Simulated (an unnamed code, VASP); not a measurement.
## Two plane-wave programs on HfO2

```
Hf O
1.0
     4.83820    0.00000    0.00000
     0.00000    4.83820    0.00000
     0.25763    0.00000    3.22035
Hf O
2 4
Direct
  0.00000 0.00000 0.00000
  0.50000 0.50000 0.50000
  0.19609 0.80598 0.48928
  0.30391 0.30598 0.01072
  0.69609 0.69402 0.98928
  0.80391 0.19402 0.51072
```

Change from the starting cell: shear of c along a, cell held, atoms relaxed: +8.0 %.

Alike in both runs: task relaxation of the atoms; functional r2SCAN; k mesh 6 × 6 × 8; occupations gaussian, width 0.02 eV; no spin polarisation.

|  | VASP | unnamed code |
| --- | --- | --- |
| version | VASP 6.6.1 | unnamed code |
| potentials or method | VASP PAW PBE potentials, release 64 (Hf_pv, O) | scalar-relativistic, plane waves, PAW |
| plane-wave cutoff (eV) | 520 | 500 |
| valence electrons in the cell | 44 | 76 |

```csv
,VASP,unnamed code,unnamed code less VASP
"gap on the k mesh at the Fermi level, each at its own relaxed structure (eV)",4.35,4.39,+0.042
```

VASP's potentials were made for PBE, not for r2SCAN. VASP's potentials hold 44 valence electrons a cell and the unnamed code's 76, so a difference there can come from the potentials and not from the codes. The unnamed code's warnings: stress scf threshold loose.

Spin-orbit coupling is off throughout.

How long it took:

- unnamed code: 68 s of wall time on 1 thread of an Intel Xeon 6975P-C (Granite Rapids), started by `dft run input.yaml --threads 1 --pin off --max-ram 2560MiB --backend cpu --events-out ev --progress --plain --runs-dir out`.

Each time is that of a single run on a shared host, so it is rough. The unnamed code's time covers its whole relaxation, of 4 steps. The unnamed code was a development build.
